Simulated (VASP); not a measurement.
# Mo2N in VASP: notebook, part 2 of 2

VASP 6.6.1.

### 3 Single point, PBE+D3(BJ) (layers slid over each other)

Contents of INCAR:

```
ALGO = Normal ; DIPOL = 0.5 0.5 0.400
EDIFF = 1E-6 ; ENCUT = 520
GGA = PE ; GGA_COMPAT = False
IDIPOL = 3 ; ISIF = 2
ISMEAR = 0 ; IVDW = 12
LASPH = True ; LCHARG = True
LDIPOL = True ; LELF = True
LREAL = False ; LVACPOTAV = True
LVHAR = True ; LWAVE = False
NBANDS = 42 ; NELM = 120
NELMDL = -8 ; PREC = Accurate
SIGMA = 0.1
```

Contents of KPOINTS:

```
k-points
0
Gamma
  12 12 1
```

Contents of POSCAR:

```
Mo2N
1.0
    2.7716718250      0.0000000000      0.0000000000
   -1.3858359125      2.4003382114      0.0000000000
    0.0000000000      0.0000000000     23.1417469600
Mo N
4 2
Direct
    0.3333333333      0.6666666667      0.3163492148
    0.6666666667      0.3333333333      0.1944537726
    0.0000000000      1.1666666667      0.6046106625
    0.3333333333      0.8333333333      0.4827152202
    0.0000000000      0.0000000000      0.2554014937
   -0.3333333333      0.5000000000      0.5436629413
```

Potentials or basis: VASP PAW PBE potentials, release 64 (Mo_sv, N).

Run with:

```bash
$ cat potpaw_PBE.64/Mo_sv/POTCAR potpaw_PBE.64/N/POTCAR > POTCAR
$ mpirun -np 1 vasp_std > vasp.out
```

OUTCAR:

```text
EDIFF = 1E-6
   ENCUT = 520
   GGA = PE
   ISIF = 2
   ISMEAR = 0
   IVDW = 12
   LASPH = True
   LREAL = False
   NELM = 120
   NELMDL = -8
   PREC = Accurate
 IVDW          = 12

 ion  position               nearest neighbor table
   1  0.333  0.667  0.316-   5 2.13   5 2.13   5 2.13   2 3.24   2 3.24   2 3.24
   2  0.667  0.333  0.194-   5 2.13   5 2.13   5 2.13   1 3.24   1 3.24   1 3.24
   3  0.000  0.167  0.605-   6 2.13   6 2.13   6 2.13   4 3.24   4 3.24   4 3.24
   4  0.333  0.833  0.483-   6 2.13   6 2.13   6 2.13   3 3.24   3 3.24   3 3.24
   5  0.000  0.000  0.255-   1 2.13   2 2.13   1 2.13   2 2.13   2 2.13   1 2.13
   6  0.667  0.500  0.544-   4 2.13   4 2.13   4 2.13   3 2.13   3 2.13   3 2.13

  LATTYP: Found a hexagonal cell.
 ALAT       =     2.7716718250
 C/A-ratio  =     8.3493820413

  Lattice vectors:

 A1 = (   2.7716718250,   0.0000000000,   0.0000000000)
 A2 = (  -1.3858359125,   2.4003382114,   0.0000000000)
 A3 = (   0.0000000000,   0.0000000000,  23.1417469600)

Analysis of symmetry for initial positions (statically):
=====================================================================
 Subroutine PRICEL returns:
 Original cell was already a primitive cell.

 Routine SETGRP: Setting up the symmetry group for a
 hexagonal supercell.

 Subroutine GETGRP returns: Found  2 space group operations
 (whereof  1 operations were pure point group operations)
 out of a pool of 24 trial point group operations.

The static configuration has the point symmetry C_1 .
 The point group associated with its full space group is S_2 .

Analysis of symmetry for dynamics (positions and initial velocities):
=====================================================================
 Subroutine PRICEL returns:
 Original cell was already a primitive cell.

 Routine SETGRP: Setting up the symmetry group for a
 hexagonal supercell.

 Subroutine GETGRP returns: Found  2 space group operations
 (whereof  1 operations were pure point group operations)
 out of a pool of 24 trial point group operations.

The dynamic configuration has the point symmetry C_1 .
 The point group associated with its full space group is S_2 .

 Subroutine INISYM returns: Found  2 space group operations
 (whereof  1 operations are pure point group operations),
 and found     1 'primitive' translations

----------------------------------------------------------------------------------------

                                     Primitive cell

  volume of cell :     153.9609

  direct lattice vectors                    reciprocal lattice vectors
     2.771671825  0.000000000  0.000000000     0.360793075  0.208303979  0.000000000
    -1.385835912  2.400338211  0.000000000     0.000000000  0.416607958  0.000000000
     0.000000000  0.000000000 23.141746960     0.000000000  0.000000000  0.043211949

  length of vectors
     2.771671825  2.771671825 23.141746960     0.416607958  0.416607958  0.043211949

  position of ions in fractional coordinates (direct lattice)
     0.333333333  0.666666667  0.316349215
     0.666666667  0.333333333  0.194453773
     0.000000000  0.166666667  0.604610663
     0.333333333  0.833333333  0.482715220
     0.000000000  0.000000000  0.255401494
     0.666666667  0.500000000  0.543662941

  ion indices of the primitive-cell ions
   primitive index   ion index
[... 60 lines left out ...]
   k-points           NKPTS =     74   k-points in BZ     NKDIM =     74   number of bands    NBANDS=     42
   number of dos      NEDOS =    301   number of ions     NIONS =      6
   total plane-waves  NPLWV = 103680
   dimension x,y,z NGX =    24 NGY =   24 NGZ =  180
   dimension x,y,z NGXF=    48 NGYF=   48 NGZF=  360
   ions per type =               4   2
   NGX,Y,Z   is equivalent  to a cutoff of  14.40, 14.40, 12.93 a.u.
   NGXF,Y,Z  is equivalent  to a cutoff of  28.79, 28.79, 25.86 a.u.
 SYSTEM =  unknown system
   PREC   = accura    normal or accurate (medium, high low for compatibility)
   ISTART =      0    job   : 0-new  1-cont  2-samecut
   ICHARG =      2    charge: 1-file 2-atom 10-const
   ISPIN  =      1    spin polarized calculation?
   LNONCOLLINEAR =      F non collinear calculations
   LSORBIT =      F    spin-orbit coupling
   LASPH  =      T    aspherical Exc in radial PAW
   ENCUT  =  520.0 eV  38.22 Ry    6.18 a.u.   5.15  5.15 43.03*2*pi/ulx,y,z
   NELM   =    120;   NELMIN=  2; NELMDL= -8     # of ELM steps
   EDIFF  = 0.1E-05   stopping-criterion for ELM
   LREAL  =      F    real-space projection
   EDIFFG = 0.1E-04   stopping-criterion for IOM
   NSW    =      0    number of steps for IOM
   IBRION =     -1    ionic relax: 0-MD 1-quasi-New 2-CG
   NFREE  =      0    steps in history (QN), initial steepest desc. (CG)
   ISIF   =      2    stress and relaxation
   ISYM   =      2    0-nonsym 1-usesym 2-fastsym
   POTIM  = 0.5000    time-step for ionic-motion
   TEBEG  =    0.0;   TEEND  =   0.0 temperature during run
   PSTRESS=    0.0 pullay stress
   NELECT =      66.0000    total number of electrons
   NUPDOWN=      -1.0000    fix difference up-down
   EMIN   =  10.00;   EMAX   =-10.00  energy-range for DOS
   EFERMI =   0.00;   METHOD = LEGACY
   ISMEAR =     0;   SIGMA  =   0.10  broadening in eV -4-tet -1-fermi 0-gaus
   EFERMI_NEDOS =   21; number of points for ismear=-14 and -15
   IALGO  =     38    algorithm
   IMIX   =      4    mixing-type and parameters
     AMIX     =   0.40;   BMIX     =  1.00
     AMIX_MAG =   1.60;   BMIX_MAG =  1.00
  volume/ion in A,a.u.               =      25.66       173.16
  Fermi-wavevector in a.u.,A,eV,Ry     =   1.234391  2.332660 20.731478  1.523721
  Thomas-Fermi vector in A             =   2.369083
   LORBIT       =      0    0 simple, 1 ext, 2 COOP (PROOUT), +10 PAW based schemes
   GGA     = PE    functional components
   LHFCALC =     F    Hartree Fock is set to
   AEXX    =    0.0000 exact exchange contribution
   IVDW    =    12    specifies the selected vdW correction
   LEPSILON=     F    determine dielectric tensor
   LRPA    =     F    only Hartree local field effects (RPA)
 non-spin polarized calculation
 Gauss-broadening in eV      SIGMA  =   0.10
  energy-cutoff  :      520.00
  volume of cell :      153.96
 maximum number of plane-waves:      4165
 NGX is ok and might be reduce to    24
   NGX = 11   NGY = 11   NGZ = 87

 dipolmoment           0.000000      0.000000     -0.000004 electrons x Angstroem

 number of electron      65.9999997 magnetization

 dipolmoment           0.000000      0.000000      0.000001 electrons x Angstroem

 Free energy of the ion-electron system (eV)
  ---------------------------------------------------
  ext. energy  EPLUGINS =         0.00000000
  ---------------------------------------------------
  free energy    TOTEN  =       -56.61533729 eV

  energy without entropy =      -56.59729715  energy(sigma->0) =      -56.60631722

 E-fermi :   3.3583     XC(G=0):  -7.4706

 val. band max:        3.3153077717   @ k =  -0.2500   0.4167   0.0000
 cond. band min:       3.3631443814   @ k =   0.1667   0.0000   0.0000
 fundamental gap:      0.0478366098
 Fermi energy:         3.3582555028

 k-point     1 :       0.0000    0.0000    0.0000
  band No.  band energies     occupation
      1     -58.1930      2.00000
      2     -58.1926      2.00000
      3     -58.1608      2.00000
      4     -58.1607      2.00000
      5     -32.6428      2.00000
      6     -32.6366      2.00000
[... 1069 lines left out ...]
     41       5.1336      0.00000
     42       5.6533      0.00000

 [... further k-points ...]

------------------------ aborting loop because EDIFF is reached ----------------------------------------

 Edisp (eV)   -2.36554

 E8    (eV) :    -1.0706

  FORCE on cell =-STRESS in cart. coord.  units (eV):
  Direction    XX          YY          ZZ          XY          YZ          ZX
  --------------------------------------------------------------------------------------
  -------------------------------------------------------------------------------------
  Total       0.30398     0.29693    -3.56940    -0.06574     0.45858    -0.25401
  in kB       3.16330     3.08994   -37.14459    -0.68409     4.77213    -2.64334
  external pressure =      -10.30 kB  Pullay stress =        0.00 kB

 VOLUME and BASIS-vectors are now :
 -----------------------------------------------------------------------------
  energy-cutoff  :      520.00
  volume of cell :      153.96
      direct lattice vectors                 reciprocal lattice vectors
     2.771671825  0.000000000  0.000000000     0.360793075  0.208303979  0.000000000
    -1.385835912  2.400338211  0.000000000     0.000000000  0.416607958  0.000000000
     0.000000000  0.000000000 23.141746960     0.000000000  0.000000000  0.043211949

 POSITION                                       TOTAL-FORCE (eV/Angst)
 -----------------------------------------------------------------------------------
     -0.00000      1.60023      7.32087         0.058758     -0.076393      0.882196
      1.38584      0.80011      4.50000        -0.002002     -0.000528     -0.011929
     -0.23097      0.40006     13.99175         0.002002      0.000528      0.011929
     -0.23097      2.00028     11.17087        -0.058758      0.076393     -0.882196
      0.00000      0.00000      5.91044         0.007019     -0.023915      0.030126
      1.15486      1.20017     12.58131        -0.007019      0.023915     -0.030126
 -----------------------------------------------------------------------------------
    total drift:                                0.000000     -0.000000      0.000089

  FREE ENERGIE OF THE ION-ELECTRON SYSTEM (eV)
  ---------------------------------------------------
  free  energy   TOTEN  =       -58.9808775330 eV

  energy  without entropy=      -58.9628373886  energy(sigma->0) =      -58.97185746

 vacuum level on the upper side and lower side of the slab         8.507         8.507
```

It took 24 min on 1 thread of Oxide Virtual Turin-like, shared host; peak memory 0.52 GiB.

Results:

```
Free energy                : -58.9809 eV
Largest force              : 0.887 eV/Å
Band gap on the k mesh     : zero (bands 33 and 34 overlap by 1.44 eV)
Dispersion energy per atom : -0.394 eV
```

Forces on the atoms (eV/Å):
```
Mo   0.059 -0.076  0.882
Mo  -0.002 -0.001 -0.012
Mo   0.002  0.001  0.012
Mo  -0.059  0.076 -0.882
N    0.007 -0.024  0.030
N   -0.007  0.024 -0.030
```

Caveat: the cell differs from its parent crystal (layers slid over each other).

The gap in the log of VASP goes by the Fermi energy; the results here count the filled bands.